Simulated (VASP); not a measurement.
## ScTi2O2: single point with PBE

ScTi2O2:

```
Sc Ti O
1.0
     1.52405    0.87991    7.40941
    -1.52405    0.87991    7.40941
     0.00000   -1.75982    7.40941
Sc Ti O
1 2 2
Direct
  0.00000 0.00000 0.00000
  0.78251 0.78251 0.78251
  0.21749 0.21749 0.21749
  0.39171 0.39171 0.39171
  0.60829 0.60829 0.60829
```

```
Program             : VASP 6.6.1
Task                : single point
Functional          : PBE
Potentials or basis : VASP PAW PBE potentials, release 64 (Sc_sv, Ti_sv, O)
Cutoff              : 520 eV
k mesh              : 12 × 12 × 12
Occupations         : gaussian, width 0.1 eV
Spin                : no spin polarisation
```

```json
{"Pressure": "0.6 GPa", "Largest force": "0.043 eV/Å", "Band gap on the k mesh": "zero (an odd number of electrons rules out a gap without spin polarisation)"}
```

Forces in eV/Å, atoms in the order of the input:
```
Sc   0.000  0.000  0.000
Ti   0.000  0.000  0.040
Ti   0.000  0.000 -0.040
O    0.000  0.000  0.043
O    0.000  0.000 -0.043
```

Levels at points of the mesh, in eV from the Fermi level:
```csv
k point,band 22,band 23,band 24,band 25,band 26,band 27
"(0.00, 0.00, 0.00)",-0.81,0.05,0.44,0.44,0.48,0.48
"(0.50, 0.00, 0.00)",-1.55,-1.14,-0.73,1.07,1.36,2.34
"(0.50, 0.50, 0.00)",-1.30,-0.90,-0.07,0.53,1.22,2.38
"(0.50, 0.50, 0.50)",-1.25,0.06,0.06,0.48,0.80,1.18
```

Wall time 15 min on 1 thread of Intel(R) Xeon(R) 6975P-C (Granite Rapids), with other jobs on the host, peak memory 0.71 GiB.
